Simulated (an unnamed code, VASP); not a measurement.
Ca: VASP beside the unnamed code

```xyz
2
Lattice="3.9060 0.0000 0.0000 -1.9530 3.3827 0.0000 0.0000 0.0000 6.4215" Properties=species:S:1:pos:R:3 pbc="T T T"
Ca    0.0000    2.2552    1.6054
Ca    1.9530    1.1276    4.8161
```

Alike in both runs: task single point; functional PBE; k mesh 11 × 11 × 6; occupations fermi-dirac, width 0.1 eV; no spin polarisation.

|  | VASP | unnamed code |
| --- | --- | --- |
| version | VASP 6.6.1 | unnamed code |
| potentials or method | VASP PAW PBE potentials, release 64 (Ca_sv) | plane waves (420 eV) with PAW, scalar-relativistic |
| plane-wave cutoff (eV) | 520 | 420 |
| valence electrons in the cell | 20 | 20 |

|  | VASP | unnamed code | unnamed code less VASP |
| --- | --- | --- | --- |
| pressure (GPa) | 0.0 | 0.0 | -0.01 |

Cost of the runs:

|  | VASP | unnamed code |
| --- | --- | --- |
| wall time | not given | 6.7 s |
| run on | 1 core | 1 thread |
| processor | Intel Xeon 6975P-C (Granite Rapids) | Intel Xeon Platinum 8259CL (Skylake/Cascade Lake) |
| launch command | `mpirun -np 1 vasp_std > vasp.out` | `dft run input.yaml --threads 1 --pin off --max-ram 3584MiB --backend cpu --events-out ev --progress --plain --runs-dir out` |

Each run was timed once on a shared host, so it is rough. A run may also have computed things that aren't shown. The unnamed code was a development build. These times show the scale of the cost.
